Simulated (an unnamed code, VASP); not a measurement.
GaN in VASP and in the unnamed code

```
Ga N
1.0
    -3.18000    0.00000    0.00000
    -1.59000   -2.75396    0.00000
    -2.78234   -1.60639   10.33200
Ga N
4 4
Direct
  0.80472 0.80472 0.90625
  0.09637 0.09637 0.40625
  0.57553 0.57553 0.15625
  0.28388 0.28388 0.65625
  0.27865 0.27865 0.09375
  0.98700 0.98700 0.59375
  0.46616 0.46616 0.34375
  0.17451 0.17451 0.84375
```

Alike in both runs: task single point; functional r2SCAN; k mesh 10 × 10 × 3; occupations gaussian, width 0.05 eV; no spin polarisation.

```csv
,VASP,unnamed code
version,VASP 6.6.1,unnamed code
potentials or method,"VASP PAW PBE potentials, release 64 (Ga_d, N), cutoff 520 eV","scalar-relativistic, plane waves, PAW"
valence electrons in the cell,72,72
```

|  | VASP | unnamed code | unnamed code less VASP |
| --- | --- | --- | --- |
| gap on the k mesh at the Fermi level (eV) | 1.68 | 1.69 | +0.008 |
| least direct gap on the mesh (eV) | 1.68 | 1.69 | +0.008 |
| pressure (GPa) | 0.5 | -0.5 | -1.04 |
| traceless stress, the component that is largest in VASP (GPa) | 5.20 | 5.33 | +0.130 |
| rms of the force components (eV/Å) | 0.302 | 0.298 | -0.0032 |

VASP's potentials were made for PBE, not for r2SCAN. Atom by atom the forces differ by 0.018 eV/Å (rms over components).

Cost of the runs:

|  | VASP | unnamed code |
| --- | --- | --- |
| wall time | not given | 40 s |
| run on | 1 core | 2 threads |
| processor | Intel Xeon 8259CL | virtual AMD Turin (Zen 5) |
| launch command | `mpirun -np 1 vasp_std > vasp.out` | `dft run input.yaml --threads 2 --pin off --max-ram 5120MiB --backend cpu --events-out ev --progress --plain --runs-dir out` |

Each run was timed once on a shared host, so it is rough. A time includes anything else that the run computed. The unnamed code was a development build. These times show the scale of the cost.
